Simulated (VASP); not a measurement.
Hf8HO16 (a cell with a defect): single point with PBE

Hf8HO16 (a cell with a defect):

```xyz
25
Lattice="-0.8929 5.2125 5.2776 4.2687 0.0000 5.2726 5.1616 5.2125 -0.0050" Properties=species:S:1:pos:R:3 pbc="T T T"
Hf    0.7743    2.4060    3.7687
Hf    5.1926    7.6652    8.9883
Hf    8.0858    4.9352    4.2024
Hf    3.0345    4.9920    4.2087
Hf    3.4659    2.8332    1.5719
Hf    7.7584    8.0690    6.8157
Hf    5.4959    5.4686    6.4060
Hf    0.3394    5.4511    6.4419
O     6.5894    3.8871    5.1716
O     1.3912    3.9319    5.1732
O     2.3423    1.2417    2.7867
O     6.6485    6.4832    8.0547
O     7.0790    6.5970    5.4160
O     1.8562    6.5840    5.3899
O     1.9130    3.9656    2.5358
O     6.1409    9.1644    7.8206
O     0.1088    1.8848    1.7305
O     4.3845    7.0823    7.0197
O     4.5800    4.4680    0.9631
O     3.6730    4.4994    6.2360
O     4.1307    3.2929    3.6531
O     8.4002    8.6184    8.8819
O     4.8369    5.9662    4.3576
O     3.7588    6.1612    9.6757
H     4.0875    1.7903    4.3687
```

* Program: VASP 6.6.1
* Task: single point
* Functional: PBE
* Potentials or basis: VASP PAW PBE potentials, release 64 (Hf_pv, O, H)
* Cutoff: 520 eV
* k mesh: 1 × 1 × 1
* Occupations: fermi-dirac, width 0.01 eV
* Spin: no spin polarisation
* Dipole correction: no
* Charge: 1
* Further INCAR settings: ALGO = Normal; EDIFF = 1e-06; NBANDS = 106; NELECT = 176.0

| Item | Value |
| --- | --- |
| Largest force | 0.113 eV/Å |

Forces on the atoms (eV/Å):
```
Hf  -0.036 -0.046 -0.042
Hf  -0.005 -0.003 -0.046
Hf   0.010 -0.033  0.028
Hf   0.035 -0.023  0.053
Hf   0.041  0.038  0.038
Hf   0.045  0.020  0.047
Hf  -0.032  0.044 -0.040
Hf  -0.018  0.028 -0.010
O    0.074 -0.005 -0.052
O    0.050  0.005 -0.015
O   -0.051 -0.009  0.017
O   -0.075  0.009  0.028
O   -0.055  0.001  0.023
O   -0.051  0.017  0.019
O    0.058 -0.004 -0.024
O    0.043 -0.012  0.016
O   -0.022 -0.022  0.040
O   -0.012 -0.025  0.032
O    0.005 -0.034 -0.040
O    0.014 -0.027 -0.053
O    0.023  0.041 -0.046
O   -0.006  0.031 -0.037
O   -0.021  0.021  0.040
O    0.044 -0.101  0.022
H   -0.059  0.087  0.000
```

Levels at points of the mesh, in eV from the Fermi level:
| k point | band 84 | band 85 | band 86 | band 87 | band 88 | band 89 | band 90 | band 91 | band 92 | band 93 |
| --- | --- | --- | --- | --- | --- | --- | --- | --- | --- | --- |
| (0.00, 0.00, 0.00) | -0.98 | -0.92 | -0.68 | -0.52 | -0.33 | 3.99 | 4.47 | 4.50 | 4.68 | 4.86 |

It took 2.1 min on 1 thread of AMD EPYC 7R13, with other jobs on the host, peak memory 0.38 GiB.

Caveat: the k points lie up to 1.11 Å⁻¹ apart, too coarse for converged energies, forces and pressures; the cell carries a net charge on a neutralising background, which shifts energy and pressure; the cell is charged against a uniform background, so pressure and absolute levels hang on convention; spin-orbit coupling is left out, which moves the levels of the heavy elements.
